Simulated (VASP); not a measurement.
**LiTaO3: single point with PBE**

The system is LiTaO3.

```
Li Ta O
1.0
     2.53331    1.46261    4.51645
    -2.53331    1.46261    4.51645
     0.00000   -2.92522    4.51645
Li Ta O
2 2 6
Direct
  0.28080 0.28080 0.28080
  0.78080 0.78080 0.78080
  0.00090 0.00090 0.00090
  0.50090 0.50090 0.50090
  0.11927 0.36370 0.72643
  0.72643 0.11927 0.36370
  0.36370 0.72643 0.11927
  0.22643 0.86370 0.61927
  0.86370 0.61927 0.22643
  0.61927 0.22643 0.86370
```

* Program: VASP 6.6.1
* Task: single point
* Functional: PBE
* Potentials or basis: VASP PAW PBE potentials, release 64 (Li_sv, Ta_pv, O)
* Cutoff: 750 eV
* k mesh: 6 × 6 × 6
* Occupations: gaussian, width 0.01 eV
* Spin: no spin polarisation

```json
{"Pressure": "19.7 GPa", "Largest force": "0.958 eV/Å", "Band gap on the k mesh": "4.10 eV (least direct gap 4.12 eV)"}
```

Forces in eV/Å, atoms in the order of the input:
```
Li   0.000  0.000  0.060
Li   0.000  0.000  0.060
Ta   0.000  0.000 -0.606
Ta   0.000  0.000 -0.606
O   -0.764  0.548  0.182
O   -0.092 -0.936  0.182
O    0.857  0.388  0.182
O   -0.857  0.388  0.182
O    0.764  0.548  0.182
O    0.092 -0.936  0.182
```

Stress tensor (GPa, compression positive):
```
20.08  0.00  0.00
 0.00 20.08  0.00
 0.00  0.00 18.89
```

Levels at points of the mesh, in eV from the valence-band top:
```csv
k point,band 30,band 31,band 32,band 33,band 34,band 35
"(0.00, 0.00, 0.00)",-0.37,-0.03,-0.03,4.10,4.10,4.47
"(0.50, 0.00, 0.00)",-0.36,-0.26,-0.26,4.94,4.94,5.66
"(0.50, 0.50, 0.00)",-0.61,-0.43,-0.28,4.17,4.85,5.51
"(0.50, 0.50, 0.50)",-0.32,-0.32,-0.32,5.56,5.56,5.89
```

Run time: 6.4 min on 1 thread of Oxide Virtual Turin-like Processor (shared host), peak memory 0.41 GiB.

Caveat: the cell stands under pressure; spin-orbit coupling is left out, which moves the levels of the heavy elements. A k mesh can miss the band edges.
